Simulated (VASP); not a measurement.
Write the native input for VASP 6.6.1 that does the following.

- Task: single point
- Functional: PBE
- Potentials or basis: VASP PAW PBE potentials, release 64 (Bi_d, As, Se)
- Cutoff: 520 eV
- k mesh: 4 × 4 × 4
- Occupations: gaussian, width 0.1 eV
- Spin: no spin polarisation
- Dipole correction: no
- Further INCAR settings: ALGO = Normal; EDIFF = 1e-07; NBANDS = 30

The structure of BiAs4Se lies in POSCAR:

```
BiAs4Se
1.0
    4.4566366700      0.0000000000      0.0000000000
    0.0000000000      4.4566366700      0.0000000000
    0.0000000000      0.0000000000      6.4517962400
Bi As Se
1 4 1
Direct
    0.5000000000      0.5000000000      0.5000000000
    0.5000000000      0.0000000000      0.7312811000
    0.0000000000      0.5000000000      0.2687189000
    0.5000000000      0.0000000000      0.2687189000
    0.0000000000      0.5000000000      0.7312811000
    0.0000000000      0.0000000000      0.0000000000
```

The cell was generated, and may not be a known phase.

One way to write it, as run:

INCAR

```
  PREC = Accurate
  ENCUT = 520
  EDIFF = 1E-7
  ISMEAR = 0
  SIGMA = 0.1
  LREAL = False
  LASPH = True
  NELM = 80
  ALGO = Normal
  ISIF = 2
  LWAVE = False
  LCHARG = False
  GGA = PE
  NBANDS = 30
```

KPOINTS

```
Automatic mesh
0
Gamma
  4 4 4
```

Potentials or basis: VASP PAW PBE potentials, release 64 (Bi_d, As, Se).

Run with:

```bash
$ cat potpaw_PBE.64/Bi_d/POTCAR potpaw_PBE.64/As/POTCAR potpaw_PBE.64/Se/POTCAR > POTCAR
$ mpirun -np 1 vasp_std > vasp.out
```

It gave:

```json
{
 "Pressure": "20.3 GPa",
 "Largest force": "1.663 eV/Å",
 "Band gap on the k mesh": "zero (an odd number of electrons rules out a gap without spin polarisation)"
}
```

Caveat: the cell stands under pressure; spin-orbit coupling is left out, which moves the levels of the heavy elements; an odd number of electrons without spin polarisation forces a metal; a magnetic or distorted state may lie lower.

Run time: 2 min on 1 thread of Oxide Virtual Turin-like Processor (shared host), peak memory 0.23 GiB.
